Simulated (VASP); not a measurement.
Here is a VASP 6.6.1 calculation.

INCAR

```
SYSTEM = Fe
PREC = Accurate ; ENCUT = 520
EDIFF = 1E-6 ; ISMEAR = 0
SIGMA = 0.1 ; LREAL = .False.
LASPH = .True. ; NELM = 60
ALGO = Normal ; ISIF = 2
LWAVE = .False. ; LCHARG = .False.
GGA = PS ; NBANDS = 15
```

The input KPOINTS:

```
regular mesh
0
Gamma
  18 18 12
  0 0 0
```

File POSCAR:

```
Fe
1.0
    2.4341575853      0.0000000000      0.0000000000
   -1.2170787927      2.1080423057      0.0000000000
    0.0000000000      0.0000000000      3.8419344700
Fe
2
Direct
    0.3333333300      0.6666666700      0.2500000000
    0.6666666700      0.3333333300      0.7500000000
```

Potentials or basis: VASP PAW PBE potentials, release 64 (Fe).

The run is started by

```console
$ cat potpaw_PBE.64/Fe/POTCAR > POTCAR
$ mpirun -np 1 vasp_std > vasp.out
```

Problem. Estimate the pressure.

Solution. -1.8 GPa.

Problem. Estimate the band gap on the k mesh.

Solution. Zero (band 8 reaches 8.08 eV, above the bottom of band 9 at 6.06 eV).

Stress tensor (GPa, compression positive):
```
-2.10  0.00  0.00
 0.00 -2.10  0.00
 0.00  0.00 -1.32
```

Caveat: the PAW data sets were made with another functional, which shifts forces and pressure a little; the run has no spin polarisation. Spin polarisation is off, so any magnetic state and its effect on volume and gap are missing.

The PBEsol single point behind this (2 atoms in its input) took 28 s of wall time on one MPI rank of Intel Xeon 6975P-C (Granite Rapids). The host was shared, so the time is rough.
